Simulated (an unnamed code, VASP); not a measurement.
**One calculation of Pt, two programs**

INCAR

```
SYSTEM = Pt
  PREC = Accurate
  ENCUT = 520
  EDIFF = 1E-7
  ISMEAR = 0
  SIGMA = 0.15
  LREAL = .False.
  LASPH = .True.
  NELM = 100
  ALGO = Fast
  ISIF = 2
  LWAVE = .False.
  LCHARG = .False.
  NBANDS = 11
```

The input KPOINTS:

```
Automatic mesh
0
Gamma
  20 20 20
  0 0 0
```

File POSCAR:

```
Pt
1.0
    0.1946767288      2.0246379799      2.0246379799
    2.0246379799      0.1946767288      2.0246379799
    2.0246379799      2.0246379799      0.1946767288
Pt
1
Direct
    0.0000000000      0.0000000000      0.0000000000
```

Input for the unnamed code:

```yaml
crystal:
  lattice:
    - [0.1946767288, 2.0246379799, 2.0246379799]
    - [2.0246379799, 0.1946767288, 2.0246379799]
    - [2.0246379799, 2.0246379799, 0.1946767288]
  atoms:
    - { symbol: Pt, position: [0.0, 0.0, 0.0] }
basis:
  ecutwfc: 420
kpoints:
  mp_grid: { grid: [20, 20, 20] }
hamiltonian:
  xc: lda
  pseudopotentials: { kind: paw, paw: { folder: soft_1 } }
scf:
  occupations: { method: gaussian, width: 0.15 }
output:
  forces: true
  stress: true
  eigenvalues: true
```

Change from the starting cell: equal engineering shear yz, xz and xy +0.1000, equal normal strain along x, y and z -0.0100.

Alike in both runs: task single point; functional LDA; k mesh 20 × 20 × 20; occupations gaussian, width 0.15 eV; no spin polarisation.

|  | VASP | unnamed code |
| --- | --- | --- |
| version | VASP 6.6.1 | unnamed code |
| potentials or method | VASP PAW LDA potentials, release 64 (Pt), cutoff 520 eV | scalar-relativistic, plane waves, PAW |
| valence electrons in the cell | 10 | 18 |

|  | VASP | unnamed code | unnamed code less VASP |
| --- | --- | --- | --- |
| gap on the k mesh at the Fermi level (eV) | none | none | - |
| pressure (GPa) | 22.9 | 21.9 | -0.98 |
| traceless stress, the component that is largest in VASP (GPa) | -13.81 | -13.55 | +0.262 |

LDA's correlation is that of Perdew and Zunger in VASP and of Perdew and Wang (1992) in the unnamed code. A gap of «none» marks a metal or a gap that the smearing closes. VASP's potentials hold 10 valence electrons a cell and the unnamed code's 18, so a difference there can come from the potentials and not from the codes.

Neither program's run includes spin-orbit coupling.

Run times:

- unnamed code: 4.6 s of wall time on 1 thread of an Intel Xeon 6975P-C (Granite Rapids), started by `dft run input.yaml --threads 1 --pin off --max-ram 2048MiB --backend cpu --events-out ev --progress --plain --runs-dir out`.

Each time is that of a single run on a shared host, so it is rough. A time includes anything else that the run computed. The unnamed code was a development build. These times show the scale of the cost.
